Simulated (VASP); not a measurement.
The system is Sc3BN4.

```
CELL_PARAMETERS angstrom
3.38772 0.00000 0.00000
-1.69386 2.93385 0.00000
0.00000 0.00000 10.09085
ATOMIC_POSITIONS crystal
B 0.33333 0.66667 0.02222
Sc 0.33333 0.66667 0.48950
Sc 0.66667 0.33333 0.21375
Sc 0.66667 0.33333 0.76608
N 0.33333 0.66667 0.16286
N 0.33333 0.66667 0.69695
N 0.66667 0.33333 0.42258
N 0.66667 0.33333 0.97606
```

Base run:

```yaml
Program: VASP 6.6.1
Functional: PBE0
Potentials_or_basis: VASP PAW PBE potentials, release 64 (B, Sc_sv, N)
Cutoff: 520 eV
k_mesh: 6 × 6 × 2
Occupations: gaussian, width 0.01 eV
Spin: no spin polarisation
```

Its results: band gap on the k mesh 3.58 eV (least direct gap 3.77 eV); pressure -0.4 GPa; largest force 0.060 eV/Å.

Question: The run is repeated on the same cell with these changes: functional from PBE0 to HSE06. What comes out?

Answer: Band gap on the k mesh 2.85 eV (least direct gap 3.06 eV); pressure -0.3 GPa; largest force 0.063 eV/Å.

Caveats: the PAW data sets were made with another functional, which shifts forces and pressure a little.

A k mesh can miss the band edges.

Wall-clock times with 8 atoms in the input: PBE0 single point, 14 min; HSE06 single point, 16 min. They ran on 4 MPI ranks of AMD EPYC 9R45 (Zen 5). Launch command: `mpirun -np 4 vasp_std > vasp.out`. The times give a sense of scale, and aren't a controlled comparison. The hosts were shared, so the times are rough.
